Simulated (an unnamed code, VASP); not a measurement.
# Two plane-wave programs on CoO

```
CELL_PARAMETERS angstrom
0.00000 2.13150 2.13150
2.13150 0.00000 2.13150
2.13150 2.13150 0.00000
ATOMIC_POSITIONS crystal
Co 0.00000 0.00000 0.00000
O 0.50000 0.50000 0.50000
```

Alike in both runs: task relaxation of cell and atoms; functional PBE; k mesh 16 × 16 × 16; occupations gaussian, width 0.1 eV; collinear spin.

```csv
,VASP,unnamed code
version,VASP 6.6.1,unnamed code
potentials or method,"VASP PAW PBE potentials, release 64 (Co, O)","scalar-relativistic, plane waves, PAW"
plane-wave cutoff (eV),600,420
valence electrons in the cell,15,23
```

|  | VASP | unnamed code | unnamed code less VASP |
| --- | --- | --- | --- |
| gap on the k mesh at the Fermi level, each at its own relaxed structure (eV) | none | none | - |
| net moment per atom (μB) | 1.44 | 1.47 | +0.029 |
| size of the moment on the site where the two differ most (μB) | 2.53 | 2.49 | -0.043 |
| relaxed volume (Å³/atom) | 9.53 | 9.58 | +0.054 |
| relaxed length of the cell vector where the two differ most in proportion (Å) | 2.998 | 3.004 | +0.0056 |

Site moments also hang on the region over which each program counts them. A gap of «none» marks a metal or a gap that the smearing closes. VASP's potentials hold 15 valence electrons a cell and the unnamed code's 23, so a difference there can come from the potentials and not from the codes.

How long it took:

|  | VASP | unnamed code |
| --- | --- | --- |
| wall time | not given | 26 s |
| run on | 1 core | 1 thread |
| processor | Intel Xeon 8259CL | Intel Xeon 6975P-C (Granite Rapids) |
| launch command | `mpirun -np 1 vasp_std > vasp.out` | `dft run input.yaml --threads 1 --pin off --max-ram 2560MiB --backend cpu --events-out ev --progress --plain --runs-dir out` |

Each time is that of a single run on a host shared with other jobs, which can slow it. The unnamed code's time covers its whole relaxation, of 6 steps. The unnamed code was a development build. These times show the scale of the cost.
